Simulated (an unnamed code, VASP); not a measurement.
# One calculation of Mg3Sn3N, two programs

File INCAR:

```
PREC = Accurate
ENCUT = 600
EDIFF = 1E-7
ISMEAR = 0
SIGMA = 0.1
LREAL = False
LASPH = True
NELM = 80
ALGO = Normal
ISIF = 3
LWAVE = False
LCHARG = False
GGA = PE
IBRION = 2
NSW = 100
EDIFFG = -0.01
```

The input KPOINTS:

```
Automatic mesh
0
Gamma
  12 12 2
```

The input POSCAR:

```
Mg3Sn3N
1.0
    3.2570812571      0.0000000000      0.0000000000
   -1.6285406286      2.8207151109      0.0000000000
    0.0000000000      0.0000000000     16.0880143795
Mg Sn N
3 3 1
Direct
    0.6666666667      0.3333333333      0.4069665249
    0.3333333333      0.6666666667      0.0668342546
    0.6666666667      0.3333333333      0.9379843144
    0.0000000000      0.0000000000      0.5724942992
    0.0000000000      0.0000000000      0.2428358013
    0.3333333333      0.6666666667      0.7687212606
    0.0000000000      0.0000000000      0.0041635451
```

Input for the unnamed code:

```yaml
crystal:
  lattice:
    - [3.2570812571, 0.0, 0.0]
    - [-1.6285406286, 2.8207151109, 0.0]
    - [0.0, 0.0, 16.0880143795]
  atoms:
    - { symbol: Mg, position: [0.6666666667, 0.3333333333, 0.4069665249] }
    - { symbol: Mg, position: [0.3333333333, 0.6666666667, 0.0668342546] }
    - { symbol: Mg, position: [0.6666666667, 0.3333333333, 0.9379843144] }
    - { symbol: Sn, position: [0.0, 0.0, 0.5724942992] }
    - { symbol: Sn, position: [0.0, 0.0, 0.2428358013] }
    - { symbol: Sn, position: [0.3333333333, 0.6666666667, 0.7687212606] }
    - { symbol: "N", position: [0.0, 0.0, 0.0041635451] }
basis:
  ecutwfc: 420
kpoints:
  mp_grid: { grid: [12, 12, 2] }
hamiltonian:
  xc: pbe
scf:
  occupations: { method: gaussian, width: 0.1 }
output:
  forces: true
  stress: true
  eigenvalues: true
relax:
  adjacent_minimum: "off"
  f_tol: 0.01
  max_steps: 80
  cell: { stress_tol: 0.05 }
```

Alike in both runs: task relaxation of cell and atoms; functional PBE; k mesh 12 × 12 × 2; occupations gaussian, width 0.1 eV; no spin polarisation.

```csv
,VASP,unnamed code
version,VASP 6.6.1,unnamed code
potentials or method,"VASP PAW PBE potentials, release 64 (Mg, Sn_d, N)","scalar-relativistic, plane waves, PAW"
plane-wave cutoff (eV),600,420
valence electrons in the cell,53,77
```

The unnamed code gave:

```
gap on the k mesh at the Fermi level, each at its own relaxed structure (eV)  : none
relaxed volume (Å³/atom)                                                      : 20.93
relaxed length of the cell vector where the two differ most in proportion (Å) : 15.392
```

Task: What did VASP give for the same quantities?

Result: gap on the k mesh at the Fermi level, each at its own relaxed structure (eV): none; relaxed volume (Å³/atom): 20.87; relaxed length of the cell vector where the two differ most in proportion (Å): 15.360.

A gap of «none» marks a metal or a gap that the smearing closes. VASP's potentials hold 53 valence electrons a cell and the unnamed code's 77, so a difference there can come from the potentials and not from the codes.

Cost of the runs:

- unnamed code: 164 s of wall time on 1 thread of an Arm Neoverse V2, started by `dft run input.yaml --threads 1 --pin off --max-ram 2560MiB --backend cpu --events-out ev --progress --plain --runs-dir out`.

Each time is that of a single run on a shared host, so it is rough. The unnamed code's time covers its whole relaxation, of 7 steps. The unnamed code was a development build. These times show the scale of the cost.
